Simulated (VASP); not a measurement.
# Sr7CrO8 (Fm-3m) in VASP: single point with PBEsol+U

Aim: the single point of Sr7CrO8 with PBEsol+U.

All numbers are computed with VASP 6.6.1; they aren't measurements. Logs are shortened: lines on timing, memory, paths and dates and some standing lists are left out, and cuts for length are marked.

## 1. The cell of the first run

Symmetry: Fm-3m, No. 225, cubic system. The conventional cell has a = 10.323 Å, b = 10.323 Å, c = 10.323 Å, α = 90.00°, β = 90.00°, γ = 90.00°. Cr (site symmetry m-3m) has 6 O at 2.53 Å within 3.3 Å. Within 3.4 Å of Sr (site symmetry mmm) lie 6 O at 2.58 Å. Sr (site symmetry m-3m) has 6 O at 2.63 Å within 3.5 Å. Within 3.4 Å of O (site symmetry -43m) lie 6 Sr at 2.58 Å. Within 3.3 Å of O (site symmetry 4mm) lie 1 Cr at 2.53 Å and 5 Sr at 2.58 to 2.63 Å.

## 2. Single point, PBEsol+U, collinear spin, ferromagnetic start

Contents of INCAR:

```
  PREC = Accurate
  ENCUT = 520
  EDIFF = 1E-7
  ISMEAR = 0
  SIGMA = 0.05
  LREAL = Auto
  LASPH = True
  NELM = 150
  ALGO = Normal
  ISIF = 2
  LWAVE = False
  LCHARG = True
  ISPIN = 2
  MAGMOM = 4 0 0 0 0 0 0 0 0 0 0 0 0 0 0 0
  LORBIT = 11
  LMAXMIX = 4
  LDAU = True
  LDAUTYPE = 2
  LDAUL = 2 -1 -1
  LDAUU = 3 0 0
  LDAUJ = 0 0 0
  LDAUPRINT = 1
  GGA = PS
  LELF = True
  LVHAR = True
  NBANDS = 83
```

Contents of KPOINTS:

```
regular mesh
0
Gamma
  3 3 3
```

Contents of POSCAR:

```
Sr7CrO8
1.0
    0.0000000000      5.1613200000      5.1613200000
    5.1613200000      0.0000000000      5.1613200000
    5.1613200000      5.1613200000      0.0000000000
Cr Sr O
1 7 8
Direct
    0.0000000000      0.0000000000      0.0000000000
    0.0000000000      0.0000000000      0.5000000000
    0.0000000000      0.5000000000      0.0000000000
    0.0000000000      0.5000000000      0.5000000000
    0.5000000000      0.0000000000      0.0000000000
    0.5000000000      0.0000000000      0.5000000000
    0.5000000000      0.5000000000      0.0000000000
    0.5000000000      0.5000000000      0.5000000000
    0.2500000000      0.2500000000      0.2500000000
    0.2452790934      0.2452790934      0.7547209066
    0.2452790934      0.7547209066      0.2452790934
    0.2452790934      0.7547209066      0.7547209066
    0.7547209066      0.2452790934      0.2452790934
    0.7547209066      0.2452790934      0.7547209066
    0.7547209066      0.7547209066      0.2452790934
    0.7500000000      0.7500000000      0.7500000000
```

Potentials or basis: VASP PAW PBE potentials, release 64 (Cr_pv, Sr_sv, O).

Run with:

```console
$ cat potpaw_PBE.64/Cr_pv/POTCAR potpaw_PBE.64/Sr_sv/POTCAR potpaw_PBE.64/O/POTCAR > POTCAR
$ mpirun -np 1 vasp_std > vasp.out
```

OUTCAR:

```text
PREC = Accurate
   ENCUT = 520
   EDIFF = 1E-7
   ISMEAR = 0
   LREAL = Auto
   LASPH = True
   NELM = 150
   ISIF = 2
   ISPIN = 2
   LORBIT = 11
   GGA = PS

 ion  position               nearest neighbor table
   1  0.000  0.000  0.000-  10 2.53  11 2.53  12 2.53  13 2.53  14 2.53  15 2.53   2 3.65   3 3.65
                             5 3.65   2 3.65   4 3.65   6 3.65   3 3.65   4 3.65   7 3.65   5 3.65
   2  0.000  0.000  0.500-   9 2.58  16 2.58  12 2.58  13 2.58  14 2.58  11 2.58   1 3.65   4 3.65
                             6 3.65   1 3.65   3 3.65   5 3.65   3 3.65   4 3.65   8 3.65   5 3.65
   3  0.000  0.500  0.000-   9 2.58  16 2.58  12 2.58  13 2.58  15 2.58  10 2.58   1 3.65   4 3.65
                             7 3.65   2 3.65   4 3.65   8 3.65   1 3.65   2 3.65   5 3.65   5 3.65
   4  0.000  0.500  0.500-   9 2.58  16 2.58  11 2.58  14 2.58  15 2.58  10 2.58   2 3.65   3 3.65
                             8 3.65   1 3.65   3 3.65   7 3.65   1 3.65   2 3.65   6 3.65   6 3.65
   5  0.500  0.000  0.000-   9 2.58  16 2.58  11 2.58  14 2.58  15 2.58  10 2.58   1 3.65   6 3.65
                             7 3.65   2 3.65   6 3.65   8 3.65   3 3.65   7 3.65   8 3.65   1 3.65
   6  0.500  0.000  0.500-   9 2.58  16 2.58  12 2.58  13 2.58  15 2.58  10 2.58   2 3.65   5 3.65
                             8 3.65   1 3.65   5 3.65   7 3.65   4 3.65   7 3.65   8 3.65   1 3.65
   7  0.500  0.500  0.000-   9 2.58  16 2.58  12 2.58  13 2.58  14 2.58  11 2.58   3 3.65   5 3.65
                             8 3.65   4 3.65   6 3.65   8 3.65   1 3.65   5 3.65   6 3.65   1 3.65
   8  0.500  0.500  0.500-  10 2.63  11 2.63  12 2.63  13 2.63  14 2.63  15 2.63   4 3.65   6 3.65
                             7 3.65   3 3.65   5 3.65   7 3.65   2 3.65   5 3.65   6 3.65   2 3.65
   9  0.250  0.250  0.250-   2 2.58   3 2.58   4 2.58   5 2.58   6 2.58   7 2.58
  10  0.245  0.245  0.755-   1 2.53   3 2.58   4 2.58   5 2.58   6 2.58   8 2.63
  11  0.245  0.755  0.245-   1 2.53   2 2.58   4 2.58   5 2.58   7 2.58   8 2.63
  12  0.245  0.755  0.755-   1 2.53   2 2.58   3 2.58   6 2.58   7 2.58   8 2.63
  13  0.755  0.245  0.245-   1 2.53   2 2.58   3 2.58   6 2.58   7 2.58   8 2.63
  14  0.755  0.245  0.755-   1 2.53   2 2.58   4 2.58   5 2.58   7 2.58   8 2.63
  15  0.755  0.755  0.245-   1 2.53   3 2.58   4 2.58   5 2.58   6 2.58   8 2.63
  16  0.750  0.750  0.750-   2 2.58   3 2.58   4 2.58   5 2.58   6 2.58   7 2.58

  LATTYP: Found a face centered cubic cell.
 ALAT       =    10.3226400000

  Lattice vectors:

 A1 = (   0.0000000000,   5.1613200000,   5.1613200000)
 A2 = (   5.1613200000,   0.0000000000,   5.1613200000)
 A3 = (   5.1613200000,   5.1613200000,   0.0000000000)

Analysis of symmetry for initial positions (statically):
=====================================================================
 Subroutine PRICEL returns:
 Original cell was already a primitive cell.

 Routine SETGRP: Setting up the symmetry group for a
 face centered cubic supercell.

 Subroutine GETGRP returns: Found 48 space group operations
 (whereof 48 operations were pure point group operations)
 out of a pool of 48 trial point group operations.

The static configuration has the point symmetry O_h .

Analysis of symmetry for dynamics (positions and initial velocities):
=====================================================================
 Subroutine PRICEL returns:
 Original cell was already a primitive cell.

 Routine SETGRP: Setting up the symmetry group for a
 face centered cubic supercell.

 Subroutine GETGRP returns: Found 48 space group operations
 (whereof 48 operations were pure point group operations)
 out of a pool of 48 trial point group operations.

The dynamic configuration has the point symmetry O_h .

Analysis of structural, dynamic, and magnetic symmetry:
=====================================================================
 Subroutine PRICEL returns:
 Original cell was already a primitive cell.

 Routine SETGRP: Setting up the symmetry group for a
 face centered cubic supercell.

 Subroutine GETGRP returns: Found 48 space group operations
 (whereof 48 operations were pure point group operations)
 out of a pool of 48 trial point group operations.

The overall configuration has the point symmetry O_h .

 Subroutine INISYM returns: Found 48 space group operations
 (whereof 48 operations are pure point group operations),
 and found     1 'primitive' translations

----------------------------------------------------------------------------------------

                                     Primitive cell

  volume of cell :     274.9871

  direct lattice vectors                    reciprocal lattice vectors
     0.000000000  5.161320000  5.161320000    -0.096874443  0.096874443  0.096874443
     5.161320000  0.000000000  5.161320000     0.096874443 -0.096874443  0.096874443
     5.161320000  5.161320000  0.000000000     0.096874443  0.096874443 -0.096874443

  length of vectors
[... 114 lines left out ...]
 LDA+U is selected, type is set to LDAUTYPE =  2
   angular momentum for each species LDAUL =     2   -1   -1
   U (eV)           for each species LDAUU =   3.0  0.0  0.0
   J (eV)           for each species LDAUJ =   0.0  0.0  0.0
   GGA     = PS    functional components
   LHFCALC =     F    Hartree Fock is set to
   AEXX    =    0.0000 exact exchange contribution
   IVDW    =     0    specifies the selected vdW correction
   LEPSILON=     F    determine dielectric tensor
   LRPA    =     F    only Hartree local field effects (RPA)
 spin polarized calculation
 Gauss-broadening in eV      SIGMA  =   0.05
  energy-cutoff  :      520.00
  volume of cell :      274.99
 maximum number of plane-waves:      7423
 NGX is ok and might be reduce to    54

 number of electron     130.0000014 magnetization       1.5955387

 number of electron     130.0000016 magnetization     -14.9259594

atom =   1  type =  1  l = 2

 onsite density matrix

spin component  1

  0.0103 -0.0000 -0.0000 -0.0000  0.0000
 -0.0000  0.0103 -0.0000 -0.0000 -0.0000
 -0.0000 -0.0000  0.0425 -0.0000 -0.0000
 -0.0000 -0.0000 -0.0000  0.0103 -0.0000
  0.0000 -0.0000 -0.0000 -0.0000  0.0425

spin component  2

  0.9109  0.0000  0.0000  0.0000 -0.0000
  0.0000  0.9109 -0.0000  0.0000  0.0000
  0.0000 -0.0000  0.5994  0.0000  0.0000
  0.0000  0.0000  0.0000  0.9109  0.0000
 -0.0000  0.0000  0.0000  0.0000  0.5994

 occupancies and eigenvectors

  o =  0.0103  v =  1.0000  0.0000  0.0000  0.0000 -0.0000  0.0000  0.0000  0.0000  0.0000  0.0000      0.0000  0.0000  0.0000  0.0000  0.0000  0.0000  0.0000  0.0000  0.0000  0.0000
  o =  0.0103  v = -0.0000  1.0000  0.0000  0.0027  0.0000  0.0000  0.0000  0.0000  0.0000  0.0000      0.0000  0.0000  0.0000  0.0000  0.0000  0.0000  0.0000  0.0000  0.0000  0.0000
  o =  0.0103  v = -0.0000 -0.0027 -0.0000  1.0000  0.0000  0.0000  0.0000  0.0000  0.0000  0.0000      0.0000  0.0000  0.0000  0.0000  0.0000  0.0000  0.0000  0.0000  0.0000  0.0000
  o =  0.0425  v = -0.0000 -0.0000  1.0000 -0.0000  0.0013  0.0000  0.0000  0.0000  0.0000  0.0000      0.0000  0.0000  0.0000  0.0000  0.0000  0.0000  0.0000  0.0000  0.0000  0.0000
  o =  0.0425  v =  0.0000 -0.0000 -0.0013 -0.0000  1.0000  0.0000  0.0000  0.0000  0.0000  0.0000      0.0000  0.0000  0.0000  0.0000  0.0000  0.0000  0.0000  0.0000  0.0000  0.0000
  o =  0.5994  v =  0.0000  0.0000  0.0000  0.0000  0.0000  0.0000  0.0000 -0.0020 -0.0000  1.0000      0.0000  0.0000  0.0000  0.0000  0.0000  0.0000  0.0000  0.0000  0.0000  0.0000
  o =  0.5994  v =  0.0000  0.0000  0.0000  0.0000  0.0000  0.0000 -0.0000  1.0000 -0.0000  0.0020      0.0000  0.0000  0.0000  0.0000  0.0000  0.0000  0.0000  0.0000  0.0000  0.0000
  o =  0.9109  v =  0.0000  0.0000  0.0000  0.0000  0.0000  0.0000 -0.3418 -0.0000 -0.9398 -0.0000      0.0000  0.0000  0.0000  0.0000  0.0000  0.0000  0.0000  0.0000  0.0000  0.0000
  o =  0.9109  v =  0.0000  0.0000  0.0000  0.0000  0.0000  0.0000  0.9398  0.0000 -0.3418 -0.0000      0.0000  0.0000  0.0000  0.0000  0.0000  0.0000  0.0000  0.0000  0.0000  0.0000
  o =  0.9109  v =  0.0000  0.0000  0.0000  0.0000  0.0000  1.0000  0.0000  0.0000  0.0000  0.0000      0.0000  0.0000  0.0000  0.0000  0.0000  0.0000  0.0000  0.0000  0.0000  0.0000

 number of electron     130.0000010 magnetization      -3.9997147

 Free energy of the ion-electron system (eV)
  ---------------------------------------------------
  ext. energy  EPLUGINS =         0.00000000
  ---------------------------------------------------
  free energy    TOTEN  =      -102.98591351 eV

  energy without entropy =     -102.98140169  energy(sigma->0) =     -102.98365760

 E-fermi :   3.2045     XC(G=0): -10.1749

 val. band max:        3.1436232146   @ k =   0.3333   0.3333   0.0000
 cond. band min:       3.2617317348   @ k =   0.3333   0.0000   0.0000
 fundamental gap:      0.1181085203
 Fermi energy:         3.2044905722

 spin component 1

 k-point     1 :       0.0000    0.0000    0.0000
  band No.  band energies     occupation
      1     -36.7930      1.00000
      2     -36.7930      1.00000
      3     -36.7930      1.00000
      4     -31.3470      1.00000
      5     -30.7259      1.00000
      6     -30.6387      1.00000
[... 309 lines left out ...]
     76       7.6490      0.00000
     77       7.6822      0.00000
 Fermi energy:         3.2044905722

 spin component 2

 k-point     1 :       0.0000    0.0000    0.0000
  band No.  band energies     occupation
      1     -40.6771      1.00000
      2     -40.6771      1.00000
      3     -40.6771      1.00000
      4     -31.3465      1.00000
      5     -30.7271      1.00000
      6     -30.6399      1.00000
[... 309 lines left out ...]
     76       7.3834      0.00000
     77       7.5643      0.00000
 [bands above 77 left out]

------------------------ aborting loop because EDIFF is reached ----------------------------------------

  FORCE on cell =-STRESS in cart. coord.  units (eV):
  Direction    XX          YY          ZZ          XY          YZ          ZX
  --------------------------------------------------------------------------------------
  -------------------------------------------------------------------------------------
  Total       -9.4309903     -9.4309903     -9.4309903     -0.0000000      0.0000000     -0.0000000
  in kB      -54.9484605    -54.9484605    -54.9484605     -0.0000000      0.0000000     -0.0000000
  external PRESSURE =     -54.9484605 kB  Pullay stress =       0.0000000 kB

 VOLUME and BASIS-vectors are now :
 -----------------------------------------------------------------------------
  energy-cutoff  :      520.00
  volume of cell :      274.99
      direct lattice vectors                 reciprocal lattice vectors
     0.000000000  5.161320000  5.161320000    -0.096874443  0.096874443  0.096874443
     5.161320000  0.000000000  5.161320000     0.096874443 -0.096874443  0.096874443
     5.161320000  5.161320000  0.000000000     0.096874443  0.096874443 -0.096874443

 POSITION                                       TOTAL-FORCE (eV/Angst)
 -----------------------------------------------------------------------------------
      0.00000      0.00000      0.00000         0.000000      0.000000      0.000000
      2.58066      2.58066      0.00000        -0.000000      0.000000      0.000000
      2.58066      0.00000      2.58066         0.000000      0.000000      0.000000
      5.16132      2.58066      2.58066         0.000000      0.000000      0.000000
      0.00000      2.58066      2.58066         0.000000      0.000000      0.000000
      2.58066      5.16132      2.58066         0.000000      0.000000      0.000000
[... 8 lines left out ...]
      5.16132      5.16132      7.79071         0.000000      0.000000      0.062656
      7.74198      7.74198      7.74198        -0.000000      0.000000      0.000000
 -----------------------------------------------------------------------------------
    total drift:                               -0.000000     -0.000000      0.000000

  FREE ENERGIE OF THE ION-ELECTRON SYSTEM (eV)
  ---------------------------------------------------
  free  energy   TOTEN  =      -102.9859135096 eV

  energy  without entropy=     -102.9814016890  energy(sigma->0) =     -102.98365760

 total charge

# of ion       s       p       d       tot
------------------------------------------
    1        0.149   6.092   4.031  10.271
    2        2.014   5.777   0.249   8.041
    3        2.014   5.777   0.249   8.041
    4        2.014   5.777   0.249   8.041
    5        2.014   5.777   0.249   8.041
    6        2.014   5.777   0.249   8.041
[... 8 lines left out ...]
   15        1.549   3.367   0.000   4.916
   16        1.548   3.397   0.000   4.945
--------------------------------------------------
tot         26.639  73.509   5.768 105.916

 magnetization (x)

# of ion       s       p       d       tot
------------------------------------------
    1       -0.030  -0.022  -3.804  -3.856
    2       -0.000  -0.000  -0.002  -0.002
    3       -0.000  -0.000  -0.002  -0.002
    4       -0.000  -0.000  -0.002  -0.002
    5       -0.000  -0.000  -0.002  -0.002
    6       -0.000  -0.000  -0.002  -0.002
[... 8 lines left out ...]
   15       -0.001   0.034   0.000   0.034
   16       -0.000  -0.000   0.000  -0.000
--------------------------------------------------
tot         -0.038   0.188  -3.818  -3.668
```

Run time: 25 min. Hardware: 1 thread of Intel Xeon Platinum 8259CL at 2.50GHz (Skylake/Cascade Lake), shared host; peak memory 0.6 GiB.

Results:

| Quantity | Value |
| --- | --- |
| Free energy | -102.9859 eV |
| Pressure | -5.5 GPa |
| Largest force | 0.063 eV/Å |
| Band gap on the k mesh | zero (filled and empty bands overlap) |
| Net moment | -4.00 μB per cell |
| Site moments | Cr -3.86; Sr -0.00; O -0.00, +0.03 (each value once) μB |
| Valence electrons inside the program's atomic spheres | Cr 10.27; Sr 8.04, 8.01 (each value once); O 4.95, 4.92 (each value once) |

Forces in eV/Å, atoms in the order of the input:
```
Cr   0.000  0.000  0.000
Sr   0.000  0.000  0.000
Sr   0.000  0.000  0.000
Sr   0.000  0.000  0.000
Sr   0.000  0.000  0.000
Sr   0.000  0.000  0.000
Sr   0.000  0.000  0.000
Sr   0.000  0.000  0.000
O    0.000  0.000  0.000
O    0.000  0.000 -0.063
O    0.000 -0.063  0.000
O    0.063  0.000  0.000
O   -0.063  0.000  0.000
O    0.000  0.063  0.000
O    0.000  0.000  0.063
O    0.000  0.000  0.000
```

Eigenvalues of the final occupation matrices:
```
    site  spin  trace               eigenvalues
site 1 d     1   0.12  0.01 0.01 0.01 0.04 0.04
site 1 d     2   3.93  0.60 0.60 0.91 0.91 0.91
```

Caveat: the cell stands under tension; the PAW data sets were made with another functional, which shifts forces and pressure a little; a cell with one magnetic atom can't hold antiferromagnetic order, which such compounds often take.

The gap in the log of VASP goes by the Fermi energy; the results here count the filled bands.